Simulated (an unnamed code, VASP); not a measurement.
B2P3: VASP beside the unnamed code

File INCAR:

```
PREC = Accurate
ENCUT = 600
EDIFF = 1E-6
ISMEAR = 0
SIGMA = 0.1
LREAL = F
LASPH = T
NELM = 100
ALGO = Normal
ISIF = 3
LWAVE = F
LCHARG = F
GGA = PE
IBRION = 2
NSW = 90
EDIFFG = -0.04
```

File KPOINTS:

```
regular mesh
0
Gamma
  6 6 4
```

The input POSCAR:

```
B2P3
1.0
    4.2578214200      0.0000000000      0.0000000000
   -2.1289107100      3.6873815200      0.0000000000
    0.0000000000      0.0000000000      5.7548667900
B P
2 3
Direct
    0.0000000000      0.0000000000      0.5000000000
    0.0000000000      0.0000000000      0.0000000000
    0.5000000000      0.0000000000      0.5000000000
    0.0000000000      0.5000000000      0.5000000000
    0.5000000000      0.5000000000      0.5000000000
```

Input for the unnamed code:

```yaml
crystal:
  lattice:
    - [4.25782142, 0.0, 0.0]
    - [-2.12891071, 3.68738152, 0.0]
    - [0.0, 0.0, 5.75486679]
  atoms:
    - { symbol: B, position: [0.0, 0.0, 0.5] }
    - { symbol: B, position: [0.0, 0.0, 0.0] }
    - { symbol: P, position: [0.5, 0.0, 0.5] }
    - { symbol: P, position: [0.0, 0.5, 0.5] }
    - { symbol: P, position: [0.5, 0.5, 0.5] }
basis:
  ecutwfc: 420
kpoints:
  mp_grid: { grid: [6, 6, 4] }
hamiltonian:
  xc: pbe
scf:
  occupations: { method: gaussian, width: 0.1 }
  lower_state_search: "off"
output:
  forces: true
  stress: true
  eigenvalues: true
relax:
  adjacent_minimum: "off"
  f_tol: 0.04
  max_steps: 70
  cell: { stress_tol: 0.4 }
```

Alike in both runs: task relaxation of cell and atoms; functional PBE; k mesh 6 × 6 × 4; occupations gaussian, width 0.1 eV; no spin polarisation.

|  | VASP | unnamed code |
| --- | --- | --- |
| version | VASP 6.6.1 | unnamed code |
| potentials or method | VASP PAW PBE potentials, release 64 (B, P), cutoff 600 eV | scalar-relativistic, plane waves, PAW |
| valence electrons in the cell | 21 | 21 |

The unnamed code gave:

- gap on the k mesh at the Fermi level, each at its own relaxed structure (eV): none
- relaxed volume (Å³/atom): 13.86
- relaxed cell length with the largest relative difference (Å): 5.105

Question: Which values does VASP return?

Answer: gap on the k mesh at the Fermi level, each at its own relaxed structure (eV): none; relaxed volume (Å³/atom): 13.92; relaxed cell length with the largest relative difference (Å): 5.112.

A gap of «none» marks a metal or a gap that the smearing closes.

Noted on VASP's run: the volume moved by over 15 %.

Cost of the runs:

- unnamed code: 39 s of wall time on 1 thread of an Arm Neoverse V1, started by `dft run input.yaml --threads 1 --pin off --max-ram 2560MiB --backend cpu --events-out ev --progress --plain --runs-dir out`.

Each run was timed once on a host shared with other jobs, which can slow it. The unnamed code's time covers its whole relaxation, of 17 steps. The unnamed code was a development build.
